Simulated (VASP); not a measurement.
Here is a VASP 6.6.1 calculation.

INCAR

```
PREC     = Accurate       # precision mode
ENCUT    = 420            # plane-wave cutoff, eV
EDIFF    = 1E-6           # SCF threshold, eV
ISMEAR   = 0              # smearing method
SIGMA    = 0.04           # smearing width, eV
LREAL    = False          # projectors in reciprocal space
LASPH    = True           # aspherical terms in the spheres
NELM     = 120            # most SCF steps
ALGO     = Normal         # electronic algorithm
ISIF     = 2              # what is computed and relaxed
LWAVE    = False          # write WAVECAR
LCHARG   = True           # write CHGCAR
LDIPOL   = True         
IDIPOL   = 3            
DIPOL    = 0.5 0.5 0.517
GGA      = PS             # functional
LELF     = True           # ELF
LVHAR    = True         
LVACPOTAV= True         
NBANDS   = 25             # bands
GGA_COMPAT= False        
NELMDL   = -8
```

File KPOINTS:

```
regular mesh
0
Gamma
  12 12 1
```

The input POSCAR:

```
BTe2AsW
1.0
    3.4286978099      0.0000000000      0.0000000000
   -1.7143489050      2.9693394053      0.0000000000
    0.0000000000      0.0000000000     22.2400000000
Te W B As
2 1 1 1
Direct
    0.6666666667      0.3333333333      0.3365669412
    0.6666666667      0.3333333333      0.5020217410
    0.3333333333      0.6666666667      0.4192377451
    0.3333333333      0.6666666667      0.6632155369
    0.0000000000      0.0000000000      0.6616918487
```

Potentials or basis: VASP PAW PBE potentials, release 64 (Te, W_sv, B, As).

Launch:

```bash
$ cat potpaw_PBE.64/Te/POTCAR potpaw_PBE.64/W_sv/POTCAR potpaw_PBE.64/B/POTCAR potpaw_PBE.64/As/POTCAR > POTCAR
$ mpirun -np 1 vasp_std > vasp.out
```

(1) Predict the band gap on the k mesh.

(2) Estimate the largest force.

Results:

(1) 0.18 eV.

(2) 0.039 eV/Å.

Caveat: the PAW data sets were made with another functional, which shifts forces and pressure a little; spin-orbit coupling is left out, which moves the levels of the heavy elements.

Timing: the PBEsol single point behind this (5 atoms in its input) took 2.6 min on one MPI rank of Intel Xeon 8481C. The host was shared with other jobs, which can slow a run.
